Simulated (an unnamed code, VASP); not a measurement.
## YbC: VASP beside the unnamed code

```
Yb C
1.0
     3.78472    0.00000    0.00000
    -1.89236    3.27766    0.00000
     0.00000    0.00000    6.19850
Yb C
2 2
Direct
  0.66667 0.33333 0.00000
  0.33333 0.66667 0.50000
  0.66667 0.33333 0.62520
  0.33333 0.66667 0.12520
```

Alike in both runs: task single point; functional PBE; k mesh 6 × 6 × 4; occupations gaussian, width 0.05 eV; collinear spin; Hubbard terms Yb f U = 6.0 eV.

|  | VASP | unnamed code |
| --- | --- | --- |
| version | VASP 6.6.1 | unnamed code |
| potentials or method | VASP PAW PBE potentials, release 64 (Yb, C) | scalar-relativistic, plane waves, PAW |
| plane-wave cutoff (eV) | 520 | 420 |
| valence electrons in the cell | 56 | 56 |

The unnamed code gave:

| Property | Result |
| --- | --- |
| gap on the k mesh at the Fermi level (eV) | none |
| pressure (GPa) | -1.6 |
| traceless stress, the component that is largest in VASP (GPa) | -1.63 |
| rms of the force components (eV/Å) | 0.093 |
| net moment per atom (μB) | 0.47 |
| size of the moment on the site where the two differ most (μB) | 0.03 |

Task: Which values does VASP return?

Result: gap on the k mesh at the Fermi level (eV): none; pressure (GPa): 5.1; traceless stress, the component that is largest in VASP (GPa): -1.20; rms of the force components (eV/Å): 0.057; net moment per atom (μB): 0.96; size of the moment on the site where the two differ most (μB): 0.68.

The net moments are unlike, so the other rows may belong to different states. Site moments also hang on the region over which each program counts them. The programs project onto different local orbitals, so the same U acts differently, and such runs can settle in different states. Atom by atom the forces differ by 0.038 eV/Å (rms over components). A gap of «none» marks a metal or a gap that the smearing closes. The unnamed code's warnings: filled band counts differ across k points.

Spin-orbit coupling is off throughout.

Time and hardware:

|  | VASP | unnamed code |
| --- | --- | --- |
| wall time | not given | 216 s |
| run on | 1 core | 2 threads |
| processor | Intel Xeon 6975P-C (Granite Rapids) | Arm Neoverse V1 |
| launch command | `mpirun -np 1 vasp_std > vasp.out` | `dft run input.yaml --threads 2 --pin off --max-ram 2662MiB --backend cpu --events-out ev --progress --plain --runs-dir out` |

Each run was timed once on a host shared with other jobs, which can slow it. A run may also have computed things that aren't shown. The unnamed code was a development build. These times show the scale of the cost.
